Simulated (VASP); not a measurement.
# CuW3 (Fm-3m) in VASP: relaxation of cell and atoms with PBE

Aim: the relaxation of cell and atoms of CuW3 with PBE.

Program: VASP 6.6.1. These are calculated values, not measurements. Logs are shortened: lines on timing, memory, paths and dates and some standing lists are left out, and cuts for length are marked.

## (1) The cell of the first run

The structure is cubic, space group Fm-3m (No. 225). Conventional cell: a = 6.255 Å, b = 6.255 Å, c = 6.255 Å, α = 90.00°, β = 90.00°, γ = 90.00°. Within 3.6 Å of Cu (site symmetry m-3m) lie 14 W at 2.71 to 3.13 Å. Within 3.6 Å of W (site symmetry m-3m) lie 8 W at 2.71 Å and 6 Cu at 3.13 Å. W (site symmetry -43m) has 4 Cu at 2.71 Å and 10 W at 2.71 to 3.13 Å within 3.6 Å.

## (2) Relaxation of cell and atoms, PBE

Contents of INCAR:

```
SYSTEM = CuW3
  PREC = Accurate
  ENCUT = 600
  EDIFF = 1E-7
  ISMEAR = 0
  SIGMA = 0.1
  LREAL = .False.
  LASPH = .True.
  NELM = 120
  ALGO = Normal
  ISIF = 3
  LWAVE = .False.
  LCHARG = .False.
  GGA = PE
  IBRION = 2
  NSW = 100
  EDIFFG = -0.01
  GGA_COMPAT = .False.
  NELMIN = 4
```

Contents of KPOINTS:

```
regular mesh
0
Gamma
  12 12 12
  0 0 0
```

Contents of POSCAR:

```
CuW3
1.0
    0.0000000000      3.1274458671      3.1274458671
    3.1274458671      0.0000000000      3.1274458671
    3.1274458671      3.1274458671      0.0000000000
Cu W
1 3
Direct
    0.0000000000      0.0000000000      0.0000000000
    0.5000000000      0.5000000000      0.5000000000
    0.2500000000      0.2500000000      0.2500000000
    0.7500000000      0.7500000000      0.7500000000
```

Potentials or basis: VASP PAW PBE potentials, release 64 (Cu, W_sv).

Started as:

```sh
$ cat potpaw_PBE.64/Cu/POTCAR potpaw_PBE.64/W_sv/POTCAR > POTCAR
$ mpirun -np 1 vasp_std > vasp.out
```

OUTCAR:

```text
SYSTEM = CuW3
   PREC = Accurate
   ENCUT = 600
   EDIFF = 1E-7
   ISMEAR = 0
   LREAL = .False.
   LASPH = .True.
   NELM = 120
   ISIF = 3
   GGA = PE
   IBRION = 2
   NSW = 100
   EDIFFG = -0.01
   NELMIN = 4

 ion  position               nearest neighbor table
   1  0.000  0.000  0.000-   4 2.71   4 2.71   4 2.71   3 2.71   4 2.71   3 2.71   3 2.71   3 2.71
                             2 3.13   2 3.13   2 3.13   2 3.13   2 3.13   2 3.13
   2  0.500  0.500  0.500-   3 2.71   3 2.71   3 2.71   3 2.71   4 2.71   4 2.71   4 2.71   4 2.71
                             1 3.13   1 3.13   1 3.13   1 3.13   1 3.13   1 3.13
   3  0.250  0.250  0.250-   1 2.71   1 2.71   1 2.71   1 2.71   2 2.71   2 2.71   2 2.71   2 2.71
                             4 3.13   4 3.13   4 3.13   4 3.13   4 3.13   4 3.13
   4  0.750  0.750  0.750-   2 2.71   2 2.71   2 2.71   1 2.71   2 2.71   1 2.71   1 2.71   1 2.71
                             3 3.13   3 3.13   3 3.13   3 3.13   3 3.13   3 3.13

  LATTYP: Found a face centered cubic cell.
 ALAT       =     6.2548917342

  Lattice vectors:

 A1 = (   0.0000000000,   3.1274458671,   3.1274458671)
 A2 = (   3.1274458671,   0.0000000000,   3.1274458671)
 A3 = (   3.1274458671,   3.1274458671,   0.0000000000)

Analysis of symmetry for initial positions (statically):
=====================================================================
 Subroutine PRICEL returns:
 Original cell was already a primitive cell.

 Routine SETGRP: Setting up the symmetry group for a
 face centered cubic supercell.

 Subroutine GETGRP returns: Found 48 space group operations
 (whereof 48 operations were pure point group operations)
 out of a pool of 48 trial point group operations.

The static configuration has the point symmetry O_h .

Analysis of symmetry for dynamics (positions and initial velocities):
=====================================================================
 Subroutine PRICEL returns:
 Original cell was already a primitive cell.

 Routine SETGRP: Setting up the symmetry group for a
 face centered cubic supercell.

 Subroutine GETGRP returns: Found 48 space group operations
 (whereof 48 operations were pure point group operations)
 out of a pool of 48 trial point group operations.

The dynamic configuration has the point symmetry O_h .

 Subroutine INISYM returns: Found 48 space group operations
 (whereof 48 operations are pure point group operations),
 and found     1 'primitive' translations

----------------------------------------------------------------------------------------

                                     Primitive cell

  volume of cell :      61.1786

  direct lattice vectors                    reciprocal lattice vectors
     0.000000000  3.127445867  3.127445867    -0.159874870  0.159874870  0.159874870
     3.127445867  0.000000000  3.127445867     0.159874870 -0.159874870  0.159874870
     3.127445867  3.127445867  0.000000000     0.159874870  0.159874870 -0.159874870

  length of vectors
     4.422876361  4.422876361  4.422876361     0.276911397  0.276911397  0.276911397

  position of ions in fractional coordinates (direct lattice)
     0.000000000  0.000000000  0.000000000
     0.500000000  0.500000000  0.500000000
     0.250000000  0.250000000  0.250000000
     0.750000000  0.750000000  0.750000000

  ion indices of the primitive-cell ions
   primitive index   ion index
                 1           1
                 2           2
                 3           3
                 4           4

----------------------------------------------------------------------------------------

 KPOINTS: regular mesh

Automatic generation of k-mesh.
 Grid dimensions read from file:
 generate k-points for:   12   12   12

 Generating k-lattice:

  Cartesian coordinates                     Fractional coordinates (reciprocal lattice)
    -0.013322906  0.013322906  0.013322906     0.083333333  0.000000000  0.000000000
     0.013322906 -0.013322906  0.013322906     0.000000000  0.083333333  0.000000000
     0.013322906  0.013322906 -0.013322906     0.000000000  0.000000000  0.083333333

  Length of vectors
     0.023075950  0.023075950  0.023075950

  Shift w.r.t. Gamma in fractional coordinates (k-lattice)
     0.000000000  0.000000000  0.000000000

 Subroutine IBZKPT returns following result:
 ===========================================

 Found     72 irreducible k-points:

 Following reciprocal coordinates:
            Coordinates               Weight
  0.000000  0.000000  0.000000      1.000000
  0.083333  0.000000  0.000000      8.000000
  0.166667  0.000000  0.000000      8.000000
  0.250000  0.000000  0.000000      8.000000
  0.333333  0.000000  0.000000      8.000000
  0.416667  0.000000  0.000000      8.000000
[... 16 lines left out ...]
  0.500000  0.166667  0.000000     24.000000
 -0.416667  0.166667  0.000000     24.000000
 [... further k-points ...]
   k-points           NKPTS =     72   k-points in BZ     NKDIM =     72   number of bands    NBANDS=     31
   number of dos      NEDOS =    301   number of ions     NIONS =      4
   total plane-waves  NPLWV =  46656
   dimension x,y,z NGX =    36 NGY =   36 NGZ =   36
   dimension x,y,z NGXF=    72 NGYF=   72 NGZF=   72
   ions per type =               1   3
   NGX,Y,Z   is equivalent  to a cutoff of  13.53, 13.53, 13.53 a.u.
   NGXF,Y,Z  is equivalent  to a cutoff of  27.06, 27.06, 27.06 a.u.
 SYSTEM =  CuW3
   PREC   = accura    normal or accurate (medium, high low for compatibility)
   ISTART =      0    job   : 0-new  1-cont  2-samecut
   ICHARG =      2    charge: 1-file 2-atom 10-const
   ISPIN  =      1    spin polarized calculation?
   LNONCOLLINEAR =      F non collinear calculations
   LSORBIT =      F    spin-orbit coupling
   LASPH  =      T    aspherical Exc in radial PAW
   ENCUT  =  600.0 eV  44.10 Ry    6.64 a.u.   8.83  8.83  8.83*2*pi/ulx,y,z
   NELM   =    120;   NELMIN=  4; NELMDL= -5     # of ELM steps
   EDIFF  = 0.1E-06   stopping-criterion for ELM
   LREAL  =      F    real-space projection
   EDIFFG = -.1E-01   stopping-criterion for IOM
   NSW    =    100    number of steps for IOM
   IBRION =      2    ionic relax: 0-MD 1-quasi-New 2-CG
   NFREE  =      1    steps in history (QN), initial steepest desc. (CG)
   ISIF   =      3    stress and relaxation
   ISYM   =      2    0-nonsym 1-usesym 2-fastsym
   POTIM  = 0.5000    time-step for ionic-motion
   TEBEG  =    0.0;   TEEND  =   0.0 temperature during run
   PSTRESS=    0.0 pullay stress
   NELECT =      53.0000    total number of electrons
   NUPDOWN=      -1.0000    fix difference up-down
   EMIN   =  10.00;   EMAX   =-10.00  energy-range for DOS
   EFERMI =   0.00;   METHOD = LEGACY
   ISMEAR =     0;   SIGMA  =   0.10  broadening in eV -4-tet -1-fermi 0-gaus
   EFERMI_NEDOS =   21; number of points for ismear=-14 and -15
   IALGO  =     38    algorithm
   IMIX   =      4    mixing-type and parameters
     AMIX     =   0.40;   BMIX     =  1.00
     AMIX_MAG =   1.60;   BMIX_MAG =  1.00
  volume/ion in A,a.u.               =      15.29       103.21
  Fermi-wavevector in a.u.,A,eV,Ry     =   1.560631  2.949166 33.137944  2.435570
  Thomas-Fermi vector in A             =   2.663815
   LORBIT       =      0    0 simple, 1 ext, 2 COOP (PROOUT), +10 PAW based schemes
   GGA     = PE    functional components
   LHFCALC =     F    Hartree Fock is set to
   AEXX    =    0.0000 exact exchange contribution
   IVDW    =     0    specifies the selected vdW correction
   LEPSILON=     F    determine dielectric tensor
   LRPA    =     F    only Hartree local field effects (RPA)
 conjugate gradient relaxation of ions
 non-spin polarized calculation
 Gauss-broadening in eV      SIGMA  =   0.10
  energy-cutoff  :      600.00
  volume of cell :       61.18
 maximum number of plane-waves:      2085
   NGX = 17   NGY = 17   NGZ = 17

--------------------------------------- Ionic step        1  -------------------------------------------

 number of electron      52.9999988 magnetization

 Free energy of the ion-electron system (eV)
  ---------------------------------------------------
  ext. energy  EPLUGINS =         0.00000000
  ---------------------------------------------------
  free energy    TOTEN  =       -40.89118273 eV

  energy without entropy =      -40.86430461  energy(sigma->0) =      -40.87774367

------------------------ aborting loop because EDIFF is reached ----------------------------------------

  FORCE on cell =-STRESS in cart. coord.  units (eV):
  Direction    XX          YY          ZZ          XY          YZ          ZX
  --------------------------------------------------------------------------------------
  -------------------------------------------------------------------------------------
  Total        0.2710341      0.2710341      0.2710341     -0.0000000     -0.0000000      0.0000000
  in kB        7.0979863      7.0979863      7.0979863     -0.0000000     -0.0000000      0.0000000
  external PRESSURE =       7.0979863 kB  Pullay stress =       0.0000000 kB
[... 61 lines left out ...]
  energy  without entropy=      -40.8618182500  energy(sigma->0) =      -40.87549138

--------------------------------------- Ionic step        3  -------------------------------------------

 number of electron      52.9999989 magnetization

 Free energy of the ion-electron system (eV)
  ---------------------------------------------------
  ext. energy  EPLUGINS =         0.00000000
  ---------------------------------------------------
  free energy    TOTEN  =       -40.89154607 eV

  energy without entropy =      -40.86453397  energy(sigma->0) =      -40.87804002

 E-fermi :  10.1357     XC(G=0): -13.2731

 val. band max:       10.1336053650   @ k =   0.5000   0.1667   0.0833
 cond. band min:      10.1555813886   @ k =   0.5000   0.1667   0.0000
 fundamental gap:      0.0219760236
 Fermi energy:        10.1357477996

 k-point     1 :       0.0000    0.0000    0.0000
  band No.  band energies     occupation
      1     -63.9041      2.00000
      2     -63.8504      2.00000
      3     -63.5001      2.00000
      4     -28.2384      2.00000
      5     -28.2384      2.00000
      6     -28.2384      2.00000
[... 805 lines left out ...]
     30      12.5401      0.00000
     31      12.7134      0.00000

 [... further k-points ...]
[... 5 lines left out ...]
  --------------------------------------------------------------------------------------
  -------------------------------------------------------------------------------------
  Total        0.0016006      0.0016006      0.0016006     -0.0000000      0.0000000      0.0000000
  in kB        0.0418026      0.0418026      0.0418026     -0.0000000      0.0000000      0.0000000
  external PRESSURE =       0.0418026 kB  Pullay stress =       0.0000000 kB
[... 19 lines left out ...]
  FREE ENERGIE OF THE ION-ELECTRON SYSTEM (eV)
  ---------------------------------------------------
  free  energy   TOTEN  =       -40.8915460707 eV

  energy  without entropy=      -40.8645339654  energy(sigma->0) =      -40.87804002

 reached required accuracy - stopping structural energy minimisation
```

Run time: 7 min. Hardware: 1 thread of Oxide Virtual Turin-like, shared host; peak memory 0.27 GiB.

Results:

| Property | Result |
| --- | --- |
| Free energy | -40.8915 eV |
| Relaxed volume | 15.34 Å³/atom |
| Relaxed cell | a = 4.427 Å, b = 4.427 Å, c = 4.427 Å, α = 60.00°, β = 60.00°, γ = 60.00° |
| Space group after relaxing (to 0.1 Å) | Fm-3m (No. 225) |
| Energy gained by relaxing | 0.1 meV/atom |
| Ionic steps | 3 |
| Pressure after relaxing | 0.0 GPa |
| Band gap on the k mesh | zero (an odd number of electrons rules out a gap without spin polarisation) |

The path:
```csv
step,energy change (eV),largest force (eV/Å),pressure (GPa),volume (Å³)
1,0.0000,0.0000,0.71,61.18
2,0.0020,0.0000,-1.76,61.78
3,-0.0004,0.0000,0.00,61.35
```

Final structure:
```
Cu W
1.0
     0.00000    3.13033    3.13033
     3.13033    0.00000    3.13033
     3.13033    3.13033    0.00000
Cu W
1 3
Cartesian
  0.0000 0.0000 0.0000
  3.1303 3.1303 3.1303
  1.5652 1.5652 1.5652
  4.6955 4.6955 4.6955
```

Caveat: spin-orbit coupling is left out, which moves the levels of the heavy elements.

The gap in the log of VASP goes by the Fermi energy; the results here count the filled bands.